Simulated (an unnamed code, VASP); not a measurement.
SrO in VASP and in the unnamed code

```
CELL_PARAMETERS angstrom
4.27002 0.00000 0.00000
-2.13501 3.69795 0.00000
0.00000 0.00000 5.14447
ATOMIC_POSITIONS crystal
Sr 0.33333 0.66667 0.93750
Sr 0.66667 0.33333 0.43750
O 0.33333 0.66667 0.43750
O 0.66667 0.33333 0.93750
```

Alike in both runs: task single point; functional PBE; k mesh 12 × 12 × 6; occupations fermi-dirac, width 0.02 eV; no spin polarisation.

```csv
,VASP,unnamed code
version,VASP 6.6.1,unnamed code
potentials or method,"VASP PAW PBE potentials, release 64 (Sr_sv, O)","plane waves, PAW"
plane-wave cutoff (eV),520,420
valence electrons in the cell,32,32
```

The unnamed code gave:

* gap on the k mesh at the Fermi level (eV): 2.66
* pressure (GPa): 1.2
* traceless stress, the component that is largest in VASP (GPa): 0.28

**Question.** Estimate VASP's values.

**Answer.** gap on the k mesh at the Fermi level (eV): 2.64; pressure (GPa): 1.7; traceless stress, the component that is largest in VASP (GPa): 0.30.

Time and hardware:

|  | VASP | unnamed code |
| --- | --- | --- |
| wall time | not given | 6.4 s |
| run on | 1 core | 2 threads |
| processor | Intel Xeon 8259CL | Arm Neoverse V1 |
| launch command | `mpirun -np 1 vasp_std > vasp.out` | `dft run input.yaml --threads 2 --pin off --max-ram 2211MiB --backend cpu --events-out ev --progress --plain --runs-dir out` |

Each run was timed once on a shared host, so it is rough. A run may also have computed things that aren't shown. The unnamed code was a development build. These times show the scale of the cost.
